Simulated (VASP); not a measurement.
# Si21H8F2 in VASP: single point with PBE

Aim: the single point of Si21H8F2 with PBE.

Program: VASP 6.6.1. These are calculated values, not measurements. Logs are shortened: lines on timing, memory, paths and dates and some standing lists are left out, and cuts for length are marked.

## Step 1: The cell of the first run

The cell holds a slab with vacuum, 31 atoms: a = 7.679 Å, b = 7.679 Å, c = 18.256 Å, α = 90.00°, β = 90.00°, γ = 90.00°.

## Step 2: Single point, PBE

INCAR reads:

```
SYSTEM = Si21H8F2
PREC     = Accurate       ! precision mode
ENCUT    = 520            ! plane-wave cutoff, eV
EDIFF    = 1E-6           ! SCF threshold, eV
ISMEAR   = 0              ! smearing method
SIGMA    = 0.05           ! smearing width, eV
LREAL    = Auto         
LASPH    = .TRUE.         ! aspherical terms in the spheres
NELM     = 120            ! most SCF steps
ALGO     = Normal         ! electronic algorithm
ISIF     = 2              ! what is computed and relaxed
LWAVE    = .FALSE.        ! write WAVECAR
LCHARG   = .FALSE.        ! write CHGCAR
GGA      = PE             ! functional
NBANDS   = 74             ! bands
GGA_COMPAT= .FALSE.      
NELMDL   = -8
```

KPOINTS reads:

```
regular mesh
0
G
  2 2 1
  0 0 0
```

POSCAR reads:

```
Si21H8F2
1.0
    7.6791800000      0.0000000000      0.0000000000
    0.0000000000      7.6791800000      0.0000000000
    0.0000000000      0.0000000000     18.2555000000
H Si F
8 21 2
Direct
    0.4093920184      0.0000000000      0.0547780121
    0.0906079816      0.0000000000      0.0547780121
    0.9093920184      0.0000000000      0.0547780121
    0.5906079816      0.0000000000      0.0547780121
    0.4093920184      0.5000000000      0.0547780121
    0.0906079816      0.5000000000      0.0547780121
    0.9093920184      0.5000000000      0.0547780121
    0.5906079816      0.5000000000      0.0547780121
    0.2500000000      0.0000000000      0.1021883816
    0.7500000000      0.0000000000      0.1021883816
    0.2500000000      0.5000000000      0.1021883816
    0.7500000000      0.5000000000      0.1021883816
    0.2471216979      0.2483490425      0.1746800142
    0.7529068208      0.2483470891      0.1746816576
    0.2456141150      0.7504982303      0.1776876558
    0.7544052881      0.7505086481      0.1776836570
    0.0000199240      0.2540095427      0.2501233053
    0.5000055996      0.2151846942      0.2423609323
    0.0000115898      0.7465000169      0.2576023116
    0.5000225284      0.7409382252      0.2485592835
    0.0000457080      0.0063048398      0.3273637534
    0.5000380249     -0.0210833709      0.3295333461
    0.0000255236      0.4932237557      0.3341754540
    0.5000410200      0.4716625994      0.3063919367
    0.2571691248      0.1140512398      0.3705808113
    0.7429133058      0.1139806594      0.3706241954
    0.2720567821      0.4162183983      0.3886961190
    0.7280014272      0.4161732112      0.3886899838
    0.5000347693      0.5194972640      0.4667000630
    0.5003150076      0.7301885097      0.4536518310
    0.5001033965      0.4977657771      0.5544203665
```

Potentials or basis: VASP PAW PBE potentials, release 64 (H, Si, F).

Started as:

```console
> cat potpaw_PBE.64/H/POTCAR potpaw_PBE.64/Si/POTCAR potpaw_PBE.64/F/POTCAR > POTCAR
> mpirun -np 1 vasp_std > vasp.out
```

OUTCAR:

```text
SYSTEM = Si21H8F2
   PREC = Accurate
   ENCUT = 520
   EDIFF = 1E-6
   ISMEAR = 0
   LREAL = Auto
   LASPH = .TRUE.
   NELM = 120
   ISIF = 2
   GGA = PE
   NELMDL = -8

 ion  position               nearest neighbor table
   1  0.409  0.000  0.055-   9 1.50
   2  0.091  0.000  0.055-   9 1.50
   3  0.909  0.000  0.055-  10 1.50
   4  0.591  0.000  0.055-  10 1.50
   5  0.409  0.500  0.055-  11 1.50
   6  0.091  0.500  0.055-  11 1.50
   7  0.909  0.500  0.055-  12 1.50
   8  0.591  0.500  0.055-  12 1.50
   9  0.250  0.000  0.102-   1 1.50   2 1.50  13 2.32  15 2.36
  10  0.750  0.000  0.102-   3 1.50   4 1.50  14 2.32  16 2.36
  11  0.250  0.500  0.102-   5 1.50   6 1.50  13 2.34  15 2.37
  12  0.750  0.500  0.102-   7 1.50   8 1.50  14 2.34  16 2.37
  13  0.247  0.248  0.175-  18 2.32   9 2.32  11 2.34  17 2.35
  14  0.753  0.248  0.175-  18 2.32  10 2.32  12 2.34  17 2.35
  15  0.246  0.750  0.178-  20 2.34   9 2.36  11 2.37  19 2.38
  16  0.754  0.751  0.178-  20 2.34  10 2.36  12 2.37  19 2.38
  17  0.000  0.254  0.250-  13 2.35  14 2.35  21 2.37  23 2.39  25 3.14  26 3.15
  18  0.500  0.215  0.242-  24 2.29  13 2.32  14 2.32  22 2.41  25 3.09  26 3.09
  19  0.000  0.747  0.258-  21 2.37  15 2.38  16 2.38  23 2.40
  20  0.500  0.741  0.249-  24 2.32  16 2.34  15 2.34  22 2.35
  21  0.000  0.006  0.327-  25 2.28  26 2.28  19 2.37  17 2.37
  22  0.500  0.979  0.330-  25 2.26  26 2.26  20 2.35  18 2.41
  23  0.000  0.493  0.334-  28 2.39  27 2.39  17 2.39  19 2.40
  24  0.500  0.472  0.306-  18 2.29  20 2.32  28 2.35  27 2.35  29 2.95
  25  0.257  0.114  0.371-  22 2.26  21 2.28  27 2.35  18 3.09  17 3.14
  26  0.743  0.114  0.371-  22 2.26  21 2.28  28 2.35  18 3.09  17 3.15
  27  0.272  0.416  0.389-  24 2.35  25 2.35  23 2.39  29 2.39
  28  0.728  0.416  0.389-  24 2.35  26 2.35  23 2.39  29 2.39
  29  0.500  0.519  0.467-  31 1.61  30 1.64  27 2.39  28 2.39  24 2.95
  30  0.500  0.730  0.454-  29 1.64
  31  0.500  0.498  0.554-  29 1.61

  LATTYP: Found a simple tetragonal cell.
 ALAT       =     7.6791800000
 C/A-ratio  =     2.3772720525

  Lattice vectors:

 A1 = (   7.6791800000,   0.0000000000,   0.0000000000)
 A2 = (   0.0000000000,   7.6791800000,   0.0000000000)
 A3 = (   0.0000000000,   0.0000000000,  18.2555000000)

Analysis of symmetry for initial positions (statically):
=====================================================================
 Subroutine PRICEL returns:
 Original cell was already a primitive cell.

 Routine SETGRP: Setting up the symmetry group for a
 simple tetragonal supercell.

 Subroutine GETGRP returns: Found  1 space group operations
[... 161 lines left out ...]
   ISYM   =      2    0-nonsym 1-usesym 2-fastsym
   POTIM  = 0.5000    time-step for ionic-motion
   TEBEG  =    0.0;   TEEND  =   0.0 temperature during run
   PSTRESS=    0.0 pullay stress
   NELECT =     106.0000    total number of electrons
   NUPDOWN=      -1.0000    fix difference up-down
   EMIN   =  10.00;   EMAX   =-10.00  energy-range for DOS
   EFERMI =   0.00;   METHOD = LEGACY
   ISMEAR =     0;   SIGMA  =   0.05  broadening in eV -4-tet -1-fermi 0-gaus
   EFERMI_NEDOS =   21; number of points for ismear=-14 and -15
   IALGO  =     38    algorithm
   IMIX   =      4    mixing-type and parameters
     AMIX     =   0.40;   BMIX     =  1.00
     AMIX_MAG =   1.60;   BMIX_MAG =  1.00
  volume/ion in A,a.u.               =      34.73       234.35
  Fermi-wavevector in a.u.,A,eV,Ry     =   0.755966  1.428569  7.775522  0.571485
  Thomas-Fermi vector in A             =   1.853980
   LORBIT       =      0    0 simple, 1 ext, 2 COOP (PROOUT), +10 PAW based schemes
   GGA     = PE    functional components
   LHFCALC =     F    Hartree Fock is set to
   AEXX    =    0.0000 exact exchange contribution
   IVDW    =     0    specifies the selected vdW correction
   LEPSILON=     F    determine dielectric tensor
   LRPA    =     F    only Hartree local field effects (RPA)
 non-spin polarized calculation
 Gauss-broadening in eV      SIGMA  =   0.05
  energy-cutoff  :      520.00
  volume of cell :     1076.52
 maximum number of plane-waves:     29043
 NGX is ok and might be reduce to    60

 number of electron     106.0000009 magnetization

 Free energy of the ion-electron system (eV)
  ---------------------------------------------------
  ext. energy  EPLUGINS =         0.00000000
  ---------------------------------------------------
  free energy    TOTEN  =      -144.91864748 eV

  energy without entropy =     -144.91843018  energy(sigma->0) =     -144.91853883

 E-fermi :   0.0075     XC(G=0):  -4.8289

 val. band max:       -0.0949053627   @ k =   0.0000   0.5000   0.0000
 cond. band min:       0.1096318879   @ k =   0.5000   0.0000   0.0000
 fundamental gap:      0.2045372506
 Fermi energy:         0.0074514698

 k-point     1 :       0.0000    0.0000    0.0000
  band No.  band energies     occupation
      1     -25.8863      2.00000
      2     -25.4180      2.00000
      3     -12.2752      2.00000
      4     -11.1177      2.00000
      5     -10.5599      2.00000
      6     -10.3313      2.00000
[... 261 lines left out ...]
     64       2.9215      0.00000
     65       2.9836      0.00000
 [bands above 65 left out]

------------------------ aborting loop because EDIFF is reached ----------------------------------------

  FORCE on cell =-STRESS in cart. coord.  units (eV):
  Direction    XX          YY          ZZ          XY          YZ          ZX
  --------------------------------------------------------------------------------------
  -------------------------------------------------------------------------------------
  Total       21.2921773      2.9248251      2.7350449     -0.0052067      0.2235339     -0.0024085
  in kB       31.6889048      4.3529839      4.0705361     -0.0077491      0.3326830     -0.0035846
  external PRESSURE =      13.3708082 kB  Pullay stress =       0.0000000 kB

 VOLUME and BASIS-vectors are now :
 -----------------------------------------------------------------------------
  energy-cutoff  :      520.00
  volume of cell :     1076.52
      direct lattice vectors                 reciprocal lattice vectors
     7.679180000  0.000000000  0.000000000     0.130222237  0.000000000  0.000000000
     0.000000000  7.679180000  0.000000000     0.000000000  0.130222237  0.000000000
     0.000000000  0.000000000 18.255500000     0.000000000  0.000000000  0.054778012

 POSITION                                       TOTAL-FORCE (eV/Angst)
 -----------------------------------------------------------------------------------
      3.14379      0.00000      1.00000        -0.630856     -0.056058      0.071256
      0.69580      0.00000      1.00000         0.634487     -0.138734     -0.088048
      6.98338      0.00000      1.00000        -0.634626     -0.138754     -0.088189
      4.53539      0.00000      1.00000         0.630689     -0.056017      0.071429
      3.14379      3.83959      1.00000        -0.641443      0.104214      0.009541
      0.69580      3.83959      1.00000         0.623907      0.043174     -0.022349
[... 23 lines left out ...]
      3.84201      5.60725      8.28164        -0.003060      0.089704      0.132537
      3.84038      3.82243     10.12122        -0.000721     -0.048633      0.247191
 -----------------------------------------------------------------------------------
    total drift:                                0.001263      0.011803      0.017281

  FREE ENERGIE OF THE ION-ELECTRON SYSTEM (eV)
  ---------------------------------------------------
  free  energy   TOTEN  =      -144.9186474790 eV

  energy  without entropy=     -144.9184301832  energy(sigma->0) =     -144.91853883
```

OSZICAR:

```text
N       E                     dE             d eps       ncg     rms          rms(c)
DAV:   1     0.563231457458E+03    0.56323E+03   -0.36729E+04   592   0.108E+03
DAV:   2    -0.716668058217E+02   -0.63490E+03   -0.60531E+03   782   0.208E+02
DAV:   3    -0.148466314360E+03   -0.76800E+02   -0.75840E+02   728   0.727E+01
[... 21 lines left out ...]
DAV:  25    -0.144918634549E+03   -0.25467E-04   -0.34707E-06   656   0.554E-03    0.224E-03
DAV:  26    -0.144918642601E+03   -0.80522E-05   -0.52453E-07   504   0.218E-03    0.153E-03
DAV:  27    -0.144918645506E+03   -0.29041E-05   -0.58043E-07   472   0.334E-03    0.533E-04
DAV:  28    -0.144918646745E+03   -0.12394E-05   -0.21081E-07   496   0.140E-03    0.567E-04
DAV:  29    -0.144918647479E+03   -0.73401E-06   -0.63021E-08   464   0.972E-04
   1 F= -.14491865E+03 E0= -.14491854E+03  d E =-.217296E-03
```

Wall time 28 min (1 thread of Oxide Virtual Turin-like, shared host); peak memory 0.99 GiB.

What came out:

```yaml
Free_energy: -144.9186 eV
Largest_force: 0.656 eV/Å
Band_gap_on_the_k_mesh: zero (bands 53 and 54 overlap by 0.40 eV)
```

Forces on the atoms (eV/Å):
```
H   -0.631 -0.056  0.071
H    0.634 -0.139 -0.088
H   -0.635 -0.139 -0.088
H    0.631 -0.056  0.071
H   -0.641  0.104  0.010
H    0.624  0.043 -0.022
H   -0.624  0.043 -0.022
H    0.641  0.104  0.010
Si  -0.454 -0.023 -0.130
Si   0.454 -0.022 -0.131
Si  -0.044 -0.019 -0.003
Si   0.045 -0.019 -0.003
Si  -0.027  0.005 -0.012
Si   0.027  0.005 -0.011
Si   0.000 -0.004 -0.009
Si   0.000 -0.005 -0.008
Si   0.000  0.023  0.023
Si   0.001  0.093 -0.087
Si   0.000 -0.007  0.003
Si  -0.001 -0.035 -0.010
Si  -0.002  0.033 -0.058
Si   0.001  0.261 -0.350
Si   0.000  0.015  0.019
Si  -0.001 -0.006  0.049
Si  -0.056 -0.047  0.238
Si   0.057 -0.047  0.237
Si  -0.006  0.000  0.027
Si   0.006 -0.002  0.029
Si   0.005 -0.146 -0.134
F   -0.003  0.090  0.133
F   -0.001 -0.049  0.247
```

Levels at points of the mesh, in eV from the Fermi level:
```tsv
k point	band 51	band 52	band 53	band 54	band 55	band 56
(0.00, 0.00, 0.00)	-1.40	-1.07	-0.35	-0.14	0.36	0.59
(0.50, 0.00, 0.00)	-1.33	-1.14	0.10	0.27	0.88	1.18
(0.00, 0.50, 0.00)	-1.14	-1.11	-0.19	-0.10	0.65	1.08
(0.50, 0.50, 0.00)	-1.71	-1.28	0.26	0.47	0.94	1.21
```

Caveat: the k points lie up to 0.41 Å⁻¹ apart; there is no dipole correction, which matters where the two faces differ.

The gap in the log of VASP goes by the Fermi energy; the results here count the filled bands.